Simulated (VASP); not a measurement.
A run of VASP 6.6.1:

Contents of INCAR:

```
  ALGO = Normal
  EDIFF = 1E-6
  ENCUT = 520
  ISIF = 2
  ISMEAR = -1
  ISPIN = 2
  LASPH = T
  LCHARG = T
  LELF = T
  LMAXMIX = 4
  LORBIT = 11
  LREAL = F
  LVHAR = T
  LWAVE = F
  MAGMOM = 3 3 3
  NBANDS = 30
  NELM = 150
  PREC = Accurate
  SIGMA = 0.05
```

The input KPOINTS:

```
k-points
0
Gamma
  13 13 17
```

The input POSCAR:

```
Mn
1.0
    3.9615795133      0.0000000000      0.0000000000
   -1.9807897566      3.4308284977      0.0000000000
    0.0000000000      0.0000000000      2.4978257769
Mn
3
Direct
    0.0000000000      0.0000000000      0.0000000000
    0.3333333333      0.6666666667      0.5000000000
    0.6666666667      0.3333333333      0.5000000000
```

Potentials or basis: VASP PAW LDA potentials, release 64 (Mn_pv).

Run with:

```sh
$ cat potpaw_LDA.64/Mn_pv/POTCAR > POTCAR
$ mpirun -np 1 vasp_std > vasp.out
```

Hardware: 1 thread of Intel(R) Xeon(R) Platinum 8488C (Sapphire Rapids), on a shared host.

**Question.** Estimate the wall time of this run.

**Answer.** Wall time 4.9 min on 1 thread of Intel(R) Xeon(R) Platinum 8488C (Sapphire Rapids), on a shared host, peak memory 0.33 GiB. Counts: scf iterations 19, k points 189.
